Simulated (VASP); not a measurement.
A run of VASP 6.6.1 is set up as follows.

POSCAR

```
PtSe2
1.0
    3.8508986511      0.0000000000      0.0000000000
   -1.9254493255      3.3349760592      0.0000000000
    0.0000000000      0.0000000000     30.0620632936
Pt Se
1 2
Direct
    0.0000000000      0.0000000000      0.2993806484
    0.3333333333      0.6666666667      0.3406830110
    0.6666666667      0.3333333333      0.2580782857
```

File INCAR.step1:

```
SYSTEM = PtSe2
  ALGO = Normal
  DIPOL = 0.5 0.5 0.299
  EDIFF = 1E-4
  ENCUT = 520
  GGA = PE
  IDIPOL = 3
  ISMEAR = 0
  LASPH = .TRUE.
  LCHARG = .FALSE.
  LDIPOL = .TRUE.
  LREAL = .FALSE.
  LWAVE = .TRUE.
  NBANDS = 18
  NELM = 80
  PREC = Accurate
  SIGMA = 0.01
```

INCAR.step2

```
SYSTEM = PtSe2
  ALGO = Normal
  DIPOL = 0.5 0.5 0.299
  EDIFF = 1E-7
  ENCUT = 520
  IDIPOL = 3
  ISIF = 2
  ISMEAR = 0
  ISTART = 1
  LASPH = .TRUE.
  LCHARG = .TRUE.
  LDIPOL = .TRUE.
  LELF = .TRUE.
  LMIXTAU = .TRUE.
  LREAL = .FALSE.
  LVACPOTAV = .TRUE.
  LVHAR = .TRUE.
  LWAVE = .FALSE.
  METAGGA = R2SCAN
  NBANDS = 18
  NELM = 80
  PREC = Accurate
  SIGMA = 0.01
```

The input KPOINTS:

```
k-points
0
G
  12 12 1
  0 0 0
```

Potentials or basis: VASP PAW PBE potentials, release 64 (Pt, Se).

Launch:

```bash
$ cat potpaw_PBE.64/Pt/POTCAR potpaw_PBE.64/Se/POTCAR > POTCAR
$ cp INCAR.step1 INCAR
$ mpirun -np 1 vasp_std > vasp.out
$ cp INCAR.step2 INCAR
$ mpirun -np 1 vasp_std > vasp.out
```

Problem. Estimate the band gap on the k mesh.

Solution. 1.35 eV (least direct gap 1.44 eV).

Problem. What does it give for the largest force?

Solution. 0.004 eV/Å.

Forces on the atoms (eV/Å):
```
Pt   0.000  0.000  0.000
Se   0.000  0.000  0.004
Se   0.000  0.000 -0.004
```

Caveat: the cell differs from its parent crystal (strain +4.0%); the PAW data sets were made with another functional, which shifts forces and pressure a little; spin-orbit coupling is left out, which moves the levels of the heavy elements.

The r2SCAN single point behind this (3 atoms in its input) took 13 min of wall time on one MPI rank of Intel Xeon Platinum 8559C (Emerald Rapids). The host was shared with other jobs, which can slow a run.
